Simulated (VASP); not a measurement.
Runs of VASP 6.6.1 on BN. The cells are those of the table. 

```csv
cell,gap on the mesh (eV),pressure (GPa),largest force (eV/Å)
"a = 2.549, b = 2.549, c = 12.512 Å, angles 86.6, 87.6, 60.0°, 12 atoms",(a),1.2,3.69
"a = 2.549, b = 2.549, c = 12.555 Å, angles 84.7, 85.1, 60.0°, 12 atoms",(b),4.6,4.39
"a = 2.549, b = 2.549, c = 12.727 Å, angles 79.4, 81.8, 60.0°, 12 atoms",2.73,0.4,3.10
"a = 2.549, b = 2.549, c = 12.791 Å, angles 79.0, 79.5, 60.0°, 12 atoms",(c),-0.1,1.67
```

Alike in all rows: task single point; level PBEsol; potentials or basis VASP PAW PBE potentials, release 64 (B, N); no spin polarisation; k mesh 10 × 10 × 2; cutoff (eV) 600; smearing gaussian 0.05 eV.

Q: Estimate the missing entries.

A: (a) 2.81; (b) 1.69; (c) 2.45.

Caveats: the PAW data sets were made with another functional, which shifts forces and pressure a little; the stress differs along the axes, from -17 to 11 GPa (at least some runs); the stress differs along the axes, from -7 to 15 GPa (at least some runs); the stress differs along the axes, from -10 to 8 GPa (at least some runs).

A k mesh can miss the band edges.

Time and hardware: 4 timed runs behind this (PBEsol single point; inputs of 12 atoms) needed 3.9 to 8.3 min of wall time each, on one MPI rank of virtual AMD Turin. Launch command: `mpirun -np 1 vasp_std > vasp.out`. The hosts were shared with other jobs, which can slow a run.
